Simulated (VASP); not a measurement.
**Si48C47 (a cell with a defect): single point with PBEsol**

Si48C47 (a cell with a defect):

```
Si C
1.0
     9.23420    0.00000    0.00000
     0.00000   10.66274    0.00000
     0.00000    0.00000   10.07595
Si C
48 47
Direct
  0.00040 0.00034 0.49973
  0.33391 0.00029 0.49939
  0.16675 0.25028 0.50041
  0.99986 0.50174 0.50156
  0.66643 0.00052 0.49936
  0.50035 0.24957 0.49529
  0.33169 0.50535 0.50657
  0.16642 0.75034 0.50060
  0.83391 0.25000 0.50024
  0.66809 0.50473 0.50701
  0.50030 0.75179 0.50070
  0.83384 0.75065 0.50073
  0.00023 0.16610 0.24929
  0.33262 0.16506 0.24738
  0.16699 0.41583 0.25036
  0.00009 0.66612 0.24998
  0.66766 0.16513 0.24726
  0.49974 0.40947 0.24413
  0.33409 0.66605 0.24960
  0.16681 0.91590 0.24913
  0.83314 0.41556 0.25038
  0.66616 0.66600 0.24983
  0.50015 0.91640 0.24911
  0.83350 0.91603 0.24916
  0.16657 0.08367 0.74975
  0.00012 0.33350 0.75033
  0.50016 0.08381 0.74689
  0.33279 0.33361 0.75003
  0.16576 0.58441 0.75155
  0.00016 0.83403 0.75036
  0.83375 0.08364 0.74969
  0.66760 0.33365 0.75013
  0.50023 0.58494 0.75245
  0.33346 0.83415 0.75009
  0.83462 0.58458 0.75207
  0.66679 0.83419 0.75015
  0.00014 0.99979 0.99957
  0.33338 0.99985 0.99847
  0.16655 0.24968 0.99933
  0.00011 0.49942 0.00107
  0.66684 0.99987 0.99847
  0.50012 0.24867 0.99677
  0.33394 0.49927 0.00002
  0.16683 0.74998 0.00022
  0.83371 0.24959 0.99930
  0.66614 0.49923 0.00034
  0.50011 0.75040 0.00014
  0.83344 0.75005 0.00037
  0.00022 0.99941 0.18704
  0.33341 0.99890 0.18615
  0.16677 0.24968 0.18684
  0.00012 0.49898 0.18884
  0.66697 0.99889 0.18612
  0.50016 0.24504 0.18299
  0.33395 0.49853 0.18916
  0.16712 0.74896 0.18766
  0.83369 0.24954 0.18674
  0.66612 0.49837 0.18966
  0.50019 0.74949 0.18752
  0.83325 0.74895 0.18783
  0.00015 0.00032 0.68693
  0.33319 0.00086 0.68612
  0.16673 0.25042 0.68715
  0.00007 0.50040 0.68814
  0.66697 0.00087 0.68609
  0.50013 0.25360 0.68280
  0.33375 0.50094 0.69051
  0.16685 0.75041 0.68761
  0.83344 0.25038 0.68710
  0.66700 0.50113 0.69112
  0.50009 0.75070 0.68765
  0.83335 0.75047 0.68775
  0.00053 0.16740 0.43759
  0.33325 0.16865 0.43563
  0.17060 0.41740 0.43892
  0.00015 0.66706 0.43819
  0.66718 0.16881 0.43543
  0.33538 0.66697 0.43768
  0.16747 0.91689 0.43733
  0.83010 0.41632 0.43845
  0.66528 0.66702 0.43791
  0.50025 0.91759 0.43728
  0.83316 0.91753 0.43733
  0.16668 0.08322 0.93745
  0.00011 0.33332 0.93791
  0.50011 0.08286 0.93469
  0.33361 0.33295 0.93736
  0.16676 0.58300 0.93933
  0.00014 0.83305 0.93815
  0.83361 0.08316 0.93739
  0.66670 0.33293 0.93750
  0.50012 0.58347 0.93951
  0.33337 0.83312 0.93773
  0.83359 0.58315 0.93978
  0.66689 0.83315 0.93781
```

```yaml
Program: VASP 6.6.1
Task: single point
Functional: PBEsol
Potentials_or_basis: VASP PAW PBE potentials, release 64 (Si, C)
Cutoff: 520 eV
k_mesh: 1 × 1 × 1, shifted
Occupations: fermi-dirac, width 0.05 eV
Spin: collinear spin
Dipole_correction: no
Charge: 1
Further_INCAR_settings: LREAL = Auto; ALGO = Normal; EDIFF = 1e-06; NBANDS = 247; ISYM = -1; NELECT = 379.0
```

```yaml
Largest_force: 0.018 eV/Å
Net_moment: 0.96 μB per cell
Site_moments: Si +0.00, +0.01, +0.04, +0.06, -0.00, +0.12 (each value once); C +0.00, -0.00, +0.02, +0.01 (each value once) μB
Valence_electrons_inside_the_program's_atomic_spheres: Si 1.67, 1.68, 1.66, 1.62, 1.64 (each value once); C 2.53, 2.54, 2.52, 2.51, 2.50 (each value once)
```

Forces on the atoms (eV/Å):
```
Si  -0.001  0.000 -0.001
Si   0.000  0.004 -0.003
Si   0.002 -0.001 -0.002
Si  -0.002  0.003 -0.003
Si   0.000  0.005 -0.002
Si  -0.007  0.001 -0.016
Si   0.017 -0.004 -0.003
Si   0.008 -0.007  0.001
Si  -0.001 -0.005  0.000
Si  -0.012  0.005 -0.004
Si   0.002  0.001  0.001
Si  -0.009 -0.006 -0.002
Si   0.000 -0.002  0.000
Si   0.001 -0.001 -0.001
Si  -0.003  0.000 -0.001
Si   0.000  0.001  0.004
Si  -0.004 -0.002 -0.001
Si  -0.001 -0.014  0.002
Si   0.001  0.001 -0.001
Si  -0.002  0.002  0.003
Si   0.001  0.002 -0.002
Si  -0.002  0.002 -0.001
Si   0.000  0.000  0.002
Si   0.001  0.002  0.004
Si  -0.003 -0.003  0.000
Si   0.001  0.001  0.002
Si   0.000 -0.002 -0.004
Si   0.000  0.002  0.002
Si  -0.001 -0.004 -0.006
Si   0.002 -0.001 -0.003
Si   0.001 -0.002 -0.002
Si   0.001  0.006 -0.002
Si  -0.001  0.002 -0.002
Si   0.001 -0.001 -0.001
Si   0.001 -0.003 -0.007
Si   0.000  0.000 -0.001
Si   0.000  0.000  0.003
Si  -0.001  0.001  0.000
Si   0.003  0.001  0.000
Si   0.000 -0.003  0.006
Si   0.004  0.001 -0.001
Si  -0.002 -0.002 -0.008
Si   0.002 -0.002  0.002
Si   0.003  0.003  0.001
Si   0.001  0.000  0.000
Si  -0.004  0.000 -0.005
Si   0.002  0.003  0.000
Si  -0.001  0.002  0.001
C    0.000 -0.003 -0.003
C    0.001 -0.001  0.002
C    0.000 -0.002  0.003
C    0.001 -0.004 -0.007
C    0.003 -0.004  0.005
C    0.003 -0.005  0.010
C   -0.001  0.010  0.005
C   -0.001  0.000 -0.001
C    0.002 -0.004  0.005
C    0.000  0.002  0.010
C   -0.002 -0.005 -0.004
C    0.000  0.001 -0.003
C    0.000  0.003 -0.002
C   -0.001  0.003  0.009
C   -0.001 -0.001  0.003
C   -0.003  0.000  0.007
C    0.003 -0.001  0.008
C    0.002  0.011  0.001
C    0.001  0.002  0.008
C   -0.003  0.004  0.004
C   -0.001 -0.002  0.002
C   -0.008 -0.003  0.007
C   -0.003  0.004  0.000
C    0.001  0.001  0.003
C   -0.003  0.003 -0.003
C   -0.008 -0.009 -0.006
C   -0.014 -0.001 -0.011
C    0.001  0.010 -0.008
C    0.007  0.004 -0.005
C   -0.005  0.005 -0.006
C    0.001 -0.001 -0.004
C    0.013 -0.003 -0.005
C    0.017  0.007 -0.002
C   -0.001  0.006 -0.003
C    0.001  0.005  0.002
C    0.001  0.000  0.000
C    0.002 -0.005  0.000
C    0.000  0.002  0.007
C   -0.006 -0.001  0.006
C    0.002 -0.003  0.007
C   -0.002 -0.006 -0.001
C   -0.003  0.003  0.003
C    0.002 -0.002  0.005
C    0.000 -0.004  0.000
C    0.000  0.001 -0.001
C    0.003 -0.004  0.007
C    0.003  0.001 -0.001
```

Levels at points of the mesh, in eV from the Fermi level:
Spin up:
```
           k point  band 186  band 187  band 188  band 189  band 190  band 191  band 192  band 193  band 194  band 195
(0.25, 0.25, 0.25)     -2.18     -2.15     -1.98     -1.79     -0.19      0.34      0.37      1.06      1.19      1.31
```
Spin down:
| k point | band 187 | band 188 | band 189 | band 190 | band 191 | band 192 |
| --- | --- | --- | --- | --- | --- | --- |
| (0.25, 0.25, 0.25) | -2.14 | -1.97 | -1.78 | 0.20 | 0.46 | 0.50 |

It took 2.5 min on 4 MPI ranks on Intel(R) Xeon(R) 6975P-C (Granite Rapids) (shared host), peak memory 0.49 GiB a rank.

Caveat: the cell carries a net charge on a neutralising background, which shifts energy and pressure; the cell is charged against a uniform background, so pressure and absolute levels hang on convention; the PAW data sets were made with another functional, which shifts forces and pressure a little.
